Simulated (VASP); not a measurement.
Wanted: the native input for a VASP 6.6.1 run.

```yaml
Task: single point
Functional: PBE
Dispersion: D3(BJ)
Potentials_or_basis: VASP PAW PBE potentials, release 64 (Pd, Te)
Cutoff: 400 eV
k_mesh: 6 × 6 × 1
Occupations: gaussian, width 0.1 eV
Spin: no spin polarisation
Dipole_correction: yes
Further_INCAR_settings: ALGO = Normal; EDIFF = 1e-06; NBANDS = 18; NELMDL = -8
```

The structure of Te2Pd lies in POSCAR:

```
Te2Pd
1.0
    3.7769294400      0.0000000000      0.0000000000
   -1.8884647200      3.2709168433      0.0000000000
    0.0000000000      0.0000000000     32.0000000000
Pd Te
1 2
Direct
    0.0000000000      0.0000000000      0.5000000000
    0.3333333333      0.6666666667      0.5500538200
    0.6666666667      0.3333333333      0.4499461800
```

One way to write it, as run:

INCAR

```
PREC = Accurate ; ENCUT = 400
EDIFF = 1E-6 ; ISMEAR = 0
SIGMA = 0.1 ; LREAL = False
LASPH = True ; NELM = 120
ALGO = Normal ; ISIF = 2
LWAVE = False ; LCHARG = True
LDIPOL = True ; IDIPOL = 3
DIPOL = 0.5 0.5 0.500 ; GGA = PE
IVDW = 12 ; LELF = True
LVHAR = True ; LVACPOTAV = True
NBANDS = 18 ; GGA_COMPAT = False
NELMDL = -8
```

KPOINTS

```
Automatic mesh
0
Gamma
  6 6 1
```

Potentials or basis: VASP PAW PBE potentials, release 64 (Pd, Te).

Command:

```bash
$ cat potpaw_PBE.64/Pd/POTCAR potpaw_PBE.64/Te/POTCAR > POTCAR
$ mpirun -np 1 vasp_std > vasp.out
```

Results of the run:

The largest force is 0.258 eV/Å, the band gap on the k mesh is zero (bands 11 and 12 overlap by 0.40 eV) and the dispersion energy per atom is -0.353 eV. The work function of the upper face is 4.39 eV and the work function of the lower face is 4.39 eV.

Caveat: spin-orbit coupling is left out, which moves the levels of the heavy elements.

It took 56 s on 1 thread of Intel(R) Xeon(R) 6975P-C (Granite Rapids) (shared host), peak memory 0.41 GiB.
